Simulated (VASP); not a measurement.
# TaBiO in VASP: further runs

TaBiO is run at these levels: PBE; tasks: single point.

Everything below comes from runs of VASP 6.6.1. Logs are shortened: lines on timing, memory, paths and dates and some standing lists are left out, and cuts for length are marked.

## Step 1: The cell of the first run

The structure is monoclinic, space group C2/m (No. 12). The conventional cell has a = 5.864 Å, b = 5.867 Å, c = 3.854 Å, α = 90.00°, β = 90.14°, γ = 90.00°. Ta (site symmetry 2/m) has 2 O at 1.93 Å within 2.6 Å. Within 3.9 Å of Bi (site symmetry 2/m) lie 4 Ta at 2.93 Å and 8 O at 3.50 to 3.51 Å and 2 Bi at 3.85 Å. O (site symmetry 2/m) has 2 Ta at 1.93 Å within 2.6 Å.

The cell was generated, and may not be a known phase.

## Step 2: Single point, PBE

INCAR reads:

```
  PREC = Accurate
  ENCUT = 600
  EDIFF = 1E-6
  ISMEAR = 0
  SIGMA = 0.15
  LREAL = F
  LASPH = T
  NELM = 120
  ALGO = Normal
  ISIF = 2
  LWAVE = F
  LCHARG = F
  GGA = PE
  NBANDS = 23
  GGA_COMPAT = F
```

KPOINTS reads:

```
Automatic mesh
0
Gamma
  4 4 3
```

POSCAR reads:

```
TaBiO
1.0
    2.8670312352     -2.9335256533      0.6140552606
    2.8670312352      2.9335256533      0.6140552606
   -0.8160446675      0.0000000000      3.7666767347
Ta Bi O
1 1 1
Direct
    0.0000000000      0.0000000000      0.5000000000
    0.5000000000      0.5000000000      0.5000000000
    0.0000000000      0.0000000000      0.0000000000
```

Potentials or basis: VASP PAW PBE potentials, release 64 (Ta_pv, Bi_d, O).

Launch:

```console
$ cat potpaw_PBE.64/Ta_pv/POTCAR potpaw_PBE.64/Bi_d/POTCAR potpaw_PBE.64/O/POTCAR > POTCAR
$ mpirun -np 1 vasp_std > vasp.out
```

OUTCAR:

```text
PREC = Accurate
   ENCUT = 600
   EDIFF = 1E-6
   ISMEAR = 0
   LREAL = F
   LASPH = T
   NELM = 120
   ISIF = 2
   GGA = PE

 ion  position               nearest neighbor table
   1  0.000  0.000  0.500-   3 1.93   3 1.93   2 2.93   2 2.93   2 2.93   2 2.93
   2  0.500  0.500  0.500-   1 2.93   1 2.93   1 2.93   1 2.93
   3  0.000  0.000  0.000-   1 1.93   1 1.93

  LATTYP: Found a base centered monoclinic cell.
 ALAT       =     5.8641050354
 B/A-ratio  =     1.0005024247
 C/A-ratio  =     0.6572291084
 COS(beta)  =    -0.0023608106

  Lattice vectors:

 A1 = (   2.8670312352,  -2.9335256533,   0.6140552606)
 A2 = (   2.8670312352,   2.9335256533,   0.6140552606)
 A3 = (  -0.8160446675,   0.0000000000,   3.7666767347)

Analysis of symmetry for initial positions (statically):
=====================================================================
 Subroutine PRICEL returns:
 Original cell was already a primitive cell.

 Routine SETGRP: Setting up the symmetry group for a
 base centered monoclinic supercell.

 Subroutine GETGRP returns: Found  4 space group operations
 (whereof  4 operations were pure point group operations)
 out of a pool of  4 trial point group operations.

The static configuration has the point symmetry C_2h.

Analysis of symmetry for dynamics (positions and initial velocities):
=====================================================================
 Subroutine PRICEL returns:
 Original cell was already a primitive cell.

 Routine SETGRP: Setting up the symmetry group for a
 base centered monoclinic supercell.

 Subroutine GETGRP returns: Found  4 space group operations
 (whereof  4 operations were pure point group operations)
 out of a pool of  4 trial point group operations.

The dynamic configuration has the point symmetry C_2h.

 Subroutine INISYM returns: Found  4 space group operations
 (whereof  4 operations are pure point group operations),
 and found     1 'primitive' translations

----------------------------------------------------------------------------------------

                                     Primitive cell

  volume of cell :      66.2993

  direct lattice vectors                    reciprocal lattice vectors
     2.867031235 -2.933525653  0.614055261     0.166663036 -0.170443371  0.036107288
     2.867031235  2.933525653  0.614055261     0.166663036  0.170443371  0.036107288
    -0.816044668  0.000000000  3.766676735    -0.054339844  0.000000000  0.253713373

  length of vectors
     4.147590231  4.147590231  3.854060524     0.241104223  0.241104223  0.259467328

  position of ions in fractional coordinates (direct lattice)
     0.000000000  0.000000000  0.500000000
     0.500000000  0.500000000  0.500000000
     0.000000000  0.000000000  0.000000000

  ion indices of the primitive-cell ions
   primitive index   ion index
                 1           1
                 2           2
                 3           3

----------------------------------------------------------------------------------------

 KPOINTS: Automatic mesh

Automatic generation of k-mesh.
 Grid dimensions read from file:
 generate k-points for:    4    4    3

 Generating k-lattice:

  Cartesian coordinates                     Fractional coordinates (reciprocal lattice)
     0.041665759 -0.042610843  0.009026822     0.250000000 -0.000000000  0.000000000
     0.041665759  0.042610843  0.009026822    -0.000000000  0.250000000  0.000000000
    -0.018113281  0.000000000  0.084571124     0.000000000  0.000000000  0.333333333

  Length of vectors
     0.060276056  0.060276056  0.086489109

  Shift w.r.t. Gamma in fractional coordinates (k-lattice)
     0.000000000  0.000000000  0.000000000

 Subroutine IBZKPT returns following result:
 ===========================================

 Found     17 irreducible k-points:

 Following reciprocal coordinates:
            Coordinates               Weight
  0.000000  0.000000  0.000000      1.000000
  0.250000 -0.000000  0.000000      4.000000
  0.500000 -0.000000  0.000000      2.000000
  0.250000  0.250000  0.000000      2.000000
  0.500000  0.250000 -0.000000      4.000000
 -0.250000  0.250000  0.000000      2.000000
[... 9 lines left out ...]
 -0.250000  0.500000  0.333333      4.000000
 -0.250000 -0.250000  0.333333      2.000000
   k-points           NKPTS =     17   k-points in BZ     NKDIM =     17   number of bands    NBANDS=     23
   number of dos      NEDOS =    301   number of ions     NIONS =      3
   total plane-waves  NPLWV =  41472
   dimension x,y,z NGX =    36 NGY =   36 NGZ =   32
   dimension x,y,z NGXF=    72 NGYF=   72 NGZF=   64
   ions per type =               1   1   1
   NGX,Y,Z   is equivalent  to a cutoff of  14.43, 14.43, 13.80 a.u.
   NGXF,Y,Z  is equivalent  to a cutoff of  28.86, 28.86, 27.61 a.u.
 SYSTEM =  unknown system
   PREC   = accura    normal or accurate (medium, high low for compatibility)
   ISTART =      0    job   : 0-new  1-cont  2-samecut
   ICHARG =      2    charge: 1-file 2-atom 10-const
   ISPIN  =      1    spin polarized calculation?
   LNONCOLLINEAR =      F non collinear calculations
   LSORBIT =      F    spin-orbit coupling
   LASPH  =      T    aspherical Exc in radial PAW
   ENCUT  =  600.0 eV  44.10 Ry    6.64 a.u.   8.28  8.28  7.70*2*pi/ulx,y,z
   NELM   =    120;   NELMIN=  2; NELMDL= -5     # of ELM steps
   EDIFF  = 0.1E-05   stopping-criterion for ELM
   LREAL  =      F    real-space projection
   EDIFFG = 0.1E-04   stopping-criterion for IOM
   NSW    =      0    number of steps for IOM
   IBRION =     -1    ionic relax: 0-MD 1-quasi-New 2-CG
   NFREE  =      0    steps in history (QN), initial steepest desc. (CG)
   ISIF   =      2    stress and relaxation
   ISYM   =      2    0-nonsym 1-usesym 2-fastsym
   POTIM  = 0.5000    time-step for ionic-motion
   TEBEG  =    0.0;   TEEND  =   0.0 temperature during run
   PSTRESS=    0.0 pullay stress
   NELECT =      32.0000    total number of electrons
   NUPDOWN=      -1.0000    fix difference up-down
   EMIN   =  10.00;   EMAX   =-10.00  energy-range for DOS
   EFERMI =   0.00;   METHOD = LEGACY
   ISMEAR =     0;   SIGMA  =   0.15  broadening in eV -4-tet -1-fermi 0-gaus
   EFERMI_NEDOS =   21; number of points for ismear=-14 and -15
   IALGO  =     38    algorithm
   IMIX   =      4    mixing-type and parameters
     AMIX     =   0.40;   BMIX     =  1.00
     AMIX_MAG =   1.60;   BMIX_MAG =  1.00
  volume/ion in A,a.u.               =      22.10       149.14
  Fermi-wavevector in a.u.,A,eV,Ry     =   1.284168  2.426726 22.437197  1.649087
  Thomas-Fermi vector in A             =   2.416378
   LORBIT       =      0    0 simple, 1 ext, 2 COOP (PROOUT), +10 PAW based schemes
   GGA     = PE    functional components
   LHFCALC =     F    Hartree Fock is set to
   AEXX    =    0.0000 exact exchange contribution
   IVDW    =     0    specifies the selected vdW correction
   LEPSILON=     F    determine dielectric tensor
   LRPA    =     F    only Hartree local field effects (RPA)
 non-spin polarized calculation
 Gauss-broadening in eV      SIGMA  =   0.15
  energy-cutoff  :      600.00
  volume of cell :       66.30
 maximum number of plane-waves:      2232
 NGX is ok and might be reduce to    36
   NGX = 17   NGY = 17   NGZ = 15

 number of electron      31.9999999 magnetization

 Free energy of the ion-electron system (eV)
  ---------------------------------------------------
  ext. energy  EPLUGINS =         0.00000000
  ---------------------------------------------------
  free energy    TOTEN  =       -22.97806623 eV

  energy without entropy =      -22.94183503  energy(sigma->0) =      -22.95995063

 E-fermi :   4.9294     XC(G=0): -10.2293

 val. band max:        4.9110577465   @ k =   0.2500  -0.0000   0.3333
 cond. band min:       5.1517679500   @ k =   0.0000   0.0000   0.0000
 fundamental gap:      0.2407102035
 Fermi energy:         4.9294125397

 k-point     1 :       0.0000    0.0000    0.0000
  band No.  band energies     occupation
      1     -30.6265      2.00000
      2     -30.5624      2.00000
      3     -30.5616      2.00000
      4     -17.4023      2.00000
      5     -17.3262      2.00000
      6     -17.2405      2.00000
[... 15 lines left out ...]
     22      10.6787      0.00000
     23      12.7865      0.00000

 k-point     2 :       0.2500   -0.0000    0.0000
  band No.  band energies     occupation
      1     -30.6262      2.00000
      2     -30.5715      2.00000
      3     -30.5636      2.00000
      4     -17.3857      2.00000
      5     -17.3122      2.00000
      6     -17.2291      2.00000
[... 15 lines left out ...]
     22      11.2264      0.00000
     23      12.5050      0.00000

 k-point     3 :       0.5000   -0.0000    0.0000
  band No.  band energies     occupation
      1     -30.6258      2.00000
      2     -30.5811      2.00000
      3     -30.5653      2.00000
      4     -17.3691      2.00000
      5     -17.2989      2.00000
      6     -17.2172      2.00000
[... 15 lines left out ...]
     22      10.9387      0.00000
     23      12.7143      0.00000

 k-point     4 :       0.2500    0.2500    0.0000
  band No.  band energies     occupation
      1     -30.6257      2.00000
      2     -30.5727      2.00000
      3     -30.5691      2.00000
      4     -17.3890      2.00000
      5     -17.2992      2.00000
      6     -17.2244      2.00000
[... 15 lines left out ...]
     22      12.0871      0.00000
     23      13.0128      0.00000

 k-point     5 :       0.5000    0.2500   -0.0000
  band No.  band energies     occupation
      1     -30.6253      2.00000
      2     -30.5782      2.00000
      3     -30.5703      2.00000
      4     -17.3907      2.00000
      5     -17.2869      2.00000
      6     -17.2206      2.00000
[... 252 lines left out ...]
 k-point    15 :       0.5000    0.5000    0.3333
  band No.  band energies     occupation
      1     -30.7330      2.00000
      2     -30.5713      2.00000
      3     -30.5705      2.00000
      4     -17.4096      2.00000
      5     -17.2746      2.00000
      6     -17.2185      2.00000
[... 15 lines left out ...]
     22      12.9883      0.00000
     23      12.9934      0.00000

 k-point    16 :      -0.2500    0.5000    0.3333
  band No.  band energies     occupation
      1     -30.7337      2.00000
      2     -30.5737      2.00000
      3     -30.5659      2.00000
      4     -17.3890      2.00000
      5     -17.2859      2.00000
      6     -17.2177      2.00000
[... 15 lines left out ...]
     22      10.9051      0.00000
     23      13.3698      0.00000

 k-point    17 :      -0.2500   -0.2500    0.3333
  band No.  band energies     occupation
      1     -30.7343      2.00000
      2     -30.5684      2.00000
      3     -30.5648      2.00000
      4     -17.3875      2.00000
      5     -17.2982      2.00000
      6     -17.2146      2.00000
[... 15 lines left out ...]
     22      11.8168      0.00000
     23      12.8040      0.00000

------------------------ aborting loop because EDIFF is reached ----------------------------------------

  FORCE on cell =-STRESS in cart. coord.  units (eV):
  Direction    XX          YY          ZZ          XY          YZ          ZX
  --------------------------------------------------------------------------------------
  -------------------------------------------------------------------------------------
  Total       -0.0235034     -0.0547945      0.1955391      0.0000000      0.0000000     -0.0219538
  in kB       -0.5679801     -1.3241544      4.7253633      0.0000000      0.0000000     -0.5305322
  external PRESSURE =       0.9444096 kB  Pullay stress =       0.0000000 kB

 VOLUME and BASIS-vectors are now :
 -----------------------------------------------------------------------------
  energy-cutoff  :      600.00
  volume of cell :       66.30
      direct lattice vectors                 reciprocal lattice vectors
     2.867031235 -2.933525653  0.614055261     0.166663036 -0.170443371  0.036107288
     2.867031235  2.933525653  0.614055261     0.166663036  0.170443371  0.036107288
    -0.816044668  0.000000000  3.766676735    -0.054339844  0.000000000  0.253713373

 POSITION                                       TOTAL-FORCE (eV/Angst)
 -----------------------------------------------------------------------------------
     -0.40802      0.00000      1.88334         0.000000      0.000000     -0.000000
      2.45901      0.00000      2.49739        -0.000000      0.000000      0.000000
      0.00000      0.00000      0.00000        -0.000000      0.000000      0.000000
 -----------------------------------------------------------------------------------
    total drift:                                0.000000      0.000000      0.000000

  FREE ENERGIE OF THE ION-ELECTRON SYSTEM (eV)
  ---------------------------------------------------
  free  energy   TOTEN  =       -22.9780662295 eV

  energy  without entropy=      -22.9418350294  energy(sigma->0) =      -22.95995063
```

Wall time 22 s (1 thread of Intel Xeon 8481C, shared host); peak memory 0.21 GiB.

What came out:

- Free energy: -22.9781 eV
- Pressure: 0.1 GPa
- Band gap on the k mesh: zero (bands 16 and 17 overlap by 0.63 eV)

Caveat: the k points lie up to 0.54 Å⁻¹ apart, too coarse for converged energies and pressures of a metal; spin-orbit coupling is left out, which moves the levels of the heavy elements.

## Step 3: Single point, PBE

This run uses another cell than the first one, of 21.35 Å³/atom.

INCAR reads:

```
PREC = Accurate ; ENCUT = 600
EDIFF = 1E-6 ; ISMEAR = 0
SIGMA = 0.15 ; LREAL = F
LASPH = T ; NELM = 120
ALGO = Normal ; ISIF = 2
LWAVE = F ; LCHARG = F
GGA = PE ; NBANDS = 23
GGA_COMPAT = F
```

KPOINTS reads:

```
regular mesh
0
Gamma
  4 4 3
```

POSCAR reads:

```
TaBiO
1.0
    2.3068436334     -2.3076332297      0.0000000000
    2.3068436334      2.3076332297      0.0000000000
    0.0000000000      0.0000000000      6.0163352368
Ta Bi O
1 1 1
Direct
    0.0000000000      0.0000000000      0.0000000000
    0.0000000000      0.0000000000      0.5000000000
    0.5000000000      0.5000000000      0.5000000000
```

Potentials or basis: VASP PAW PBE potentials, release 64 (Ta_pv, Bi_d, O).

Launch:

```console
$ cat potpaw_PBE.64/Ta_pv/POTCAR potpaw_PBE.64/Bi_d/POTCAR potpaw_PBE.64/O/POTCAR > POTCAR
$ mpirun -np 1 vasp_std > vasp.out
```

OUTCAR:

```text
PREC = Accurate
   ENCUT = 600
   EDIFF = 1E-6
   ISMEAR = 0
   LREAL = F
   LASPH = T
   NELM = 120
   ISIF = 2
   GGA = PE

 ion  position               nearest neighbor table
   1  0.000  0.000  0.000-   2 3.01   2 3.01
   2  0.000  0.000  0.500-   3 2.31   3 2.31   3 2.31   3 2.31   1 3.01   1 3.01
   3  0.500  0.500  0.500-   2 2.31   2 2.31   2 2.31   2 2.31

  LATTYP: Found a base centered orthorhombic cell.
 ALAT       =     4.6136872668
 B/A-ratio  =     1.0003422843
 C/A-ratio  =     1.3040188658

  Lattice vectors:

 A1 = (   2.3068436334,  -2.3076332297,   0.0000000000)
 A2 = (   2.3068436334,   2.3076332297,   0.0000000000)
 A3 = (   0.0000000000,   0.0000000000,   6.0163352368)

Analysis of symmetry for initial positions (statically):
=====================================================================
 Subroutine PRICEL returns:
 Original cell was already a primitive cell.

[... 155 lines left out ...]
  ext. energy  EPLUGINS =         0.00000000
  ---------------------------------------------------
  free energy    TOTEN  =       -18.42862211 eV

  energy without entropy =      -18.38747508  energy(sigma->0) =      -18.40804860

 E-fermi :   5.4263     XC(G=0): -10.5711

 val. band max:        5.4095756145   @ k =   0.2500   0.0000   0.0000
 cond. band min:       5.5576148196   @ k =   0.5000   0.2500   0.3333
 fundamental gap:      0.1480392051
 Fermi energy:         5.4262875754

 k-point     1 :       0.0000    0.0000    0.0000
  band No.  band energies     occupation
      1     -29.7812      2.00000
      2     -29.5131      2.00000
      3     -29.5127      2.00000
      4     -17.6353      2.00000
      5     -17.5676      2.00000
      6     -17.2786      2.00000
[... 353 lines left out ...]
     22      11.3958      0.00000
     23      11.3999      0.00000

------------------------ aborting loop because EDIFF is reached ----------------------------------------

  FORCE on cell =-STRESS in cart. coord.  units (eV):
  Direction    XX          YY          ZZ          XY          YZ          ZX
  --------------------------------------------------------------------------------------
  -------------------------------------------------------------------------------------
  Total        0.0863168      0.0666686      0.0080667      0.0000000      0.0000000      0.0000000
  in kB        2.1590312      1.6675742      0.2017715      0.0000000      0.0000000      0.0000000
  external PRESSURE =       1.3427923 kB  Pullay stress =       0.0000000 kB

 VOLUME and BASIS-vectors are now :
 -----------------------------------------------------------------------------
  energy-cutoff  :      600.00
  volume of cell :       64.05
      direct lattice vectors                 reciprocal lattice vectors
     2.306843633 -2.307633230  0.000000000     0.216746377 -0.216672214  0.000000000
     2.306843633  2.307633230  0.000000000     0.216746377  0.216672214  0.000000000
     0.000000000  0.000000000  6.016335237     0.000000000  0.000000000  0.166214142

 POSITION                                       TOTAL-FORCE (eV/Angst)
 -----------------------------------------------------------------------------------
      0.00000      0.00000      0.00000         0.000000     -0.000000      0.000000
      0.00000      0.00000      3.00817         0.000000     -0.000000      0.000000
      2.30684      0.00000      3.00817        -0.000000      0.000000      0.000000
 -----------------------------------------------------------------------------------
    total drift:                                0.000000      0.000000      0.000000

  FREE ENERGIE OF THE ION-ELECTRON SYSTEM (eV)
  ---------------------------------------------------
  free  energy   TOTEN  =       -18.4286221118 eV

  energy  without entropy=      -18.3874750845  energy(sigma->0) =      -18.40804860
```

OSZICAR:

```text
N       E                     dE             d eps       ncg     rms          rms(c)
DAV:   1     0.329168518334E+03    0.32917E+03   -0.18157E+04   644   0.172E+03
DAV:   2     0.702620535311E+01   -0.32214E+03   -0.30528E+03   693   0.457E+02
DAV:   3    -0.206878649874E+02   -0.27714E+02   -0.26847E+02   827   0.130E+02
DAV:   4    -0.215768467343E+02   -0.88898E+00   -0.88743E+00   673   0.252E+01
DAV:   5    -0.216070932353E+02   -0.30247E-01   -0.30244E-01   902   0.457E+00    0.109E+01
DAV:   6    -0.191811739274E+02    0.24259E+01   -0.13316E+01   764   0.346E+01    0.749E+00
DAV:   7    -0.186046900187E+02    0.57648E+00   -0.40198E+00   758   0.113E+01    0.266E+00
DAV:   8    -0.184353411522E+02    0.16935E+00   -0.41990E-01   806   0.510E+00    0.947E-01
DAV:   9    -0.184371547320E+02   -0.18136E-02   -0.10185E-01   873   0.207E+00    0.819E-01
DAV:  10    -0.184314683998E+02    0.56863E-02   -0.34797E-02   777   0.145E+00    0.361E-01
DAV:  11    -0.184286589074E+02    0.28095E-02   -0.41131E-03   753   0.478E-01    0.102E-01
DAV:  12    -0.184286738948E+02   -0.14987E-04   -0.13461E-03   812   0.225E-01    0.595E-02
DAV:  13    -0.184286227465E+02    0.51148E-04   -0.11856E-04   823   0.845E-02    0.130E-02
DAV:  14    -0.184286234756E+02   -0.72906E-06   -0.27340E-05   764   0.307E-02    0.785E-03
DAV:  15    -0.184286221555E+02    0.13200E-05   -0.25722E-06   590   0.144E-02    0.119E-03
DAV:  16    -0.184286221118E+02    0.43676E-07   -0.42197E-07   406   0.440E-03
   1 F= -.18428622E+02 E0= -.18408049E+02  d E =-.411470E-01
```

It took 25 s on 1 thread of Intel Xeon 8481C, shared host; peak memory 0.2 GiB.

Results:

```yaml
Free_energy: -18.4286 eV
Pressure: 0.1 GPa
Band_gap_on_the_k_mesh: zero (bands 16 and 17 overlap by 0.75 eV)
```

Caveat: the k points lie up to 0.48 Å⁻¹ apart, too coarse for converged energies and pressures of a metal; spin-orbit coupling is left out, which moves the levels of the heavy elements.

The gap in the log of VASP goes by the Fermi energy; the results here count the filled bands.